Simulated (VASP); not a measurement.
A run of VASP 6.6.1 is set up as follows.

Contents of INCAR:

```
SYSTEM = H2S
ALGO = Normal ; EDIFF = 1E-6
ENCUT = 400 ; GGA_COMPAT = .FALSE.
ISIF = 2 ; ISMEAR = 0
LASPH = .TRUE. ; LCHARG = .TRUE.
LELF = .TRUE. ; LREAL = .FALSE.
LVHAR = .TRUE. ; LWAVE = .FALSE.
NBANDS = 11 ; NELM = 120
NELMDL = -8 ; PREC = Accurate
SIGMA = 0.005
```

The input KPOINTS:

```
k-points
0
G
  1 1 1
  0 0 0
```

POSCAR

```
H2S
1.0
   12.3255669104      0.0000000000      0.0000000000
    0.0000000000     12.8255669104      0.0000000000
    0.0000000000      0.0000000000     13.3255669104
S H
1 2
Direct
    0.5294691500      0.5110600700      0.4594833100
    0.5162436300      0.4312875900      0.5244762600
    0.4663476000      0.5742980600      0.5158113300
```

Potentials or basis: VASP PAW LDA potentials, release 64 (S, H).

Run with:

```bash
$ cat potpaw_LDA.64/S/POTCAR potpaw_LDA.64/H/POTCAR > POTCAR
$ mpirun -np 1 vasp_gam > vasp.out
```

Task: Predict the gap between the frontier levels.

Result: 5.43 eV.

Task: Estimate the largest force.

Result: 0.050 eV/Å.

Forces on the atoms (eV/Å):
```
S    0.017  0.025 -0.040
H   -0.014 -0.009  0.028
H   -0.002 -0.015  0.012
```

Run time: the LDA single point behind this (3 atoms in its input) took 57 s of wall time on one MPI rank of AMD EPYC 7R43 (Zen 3). The host was shared with other jobs, which can slow a run.
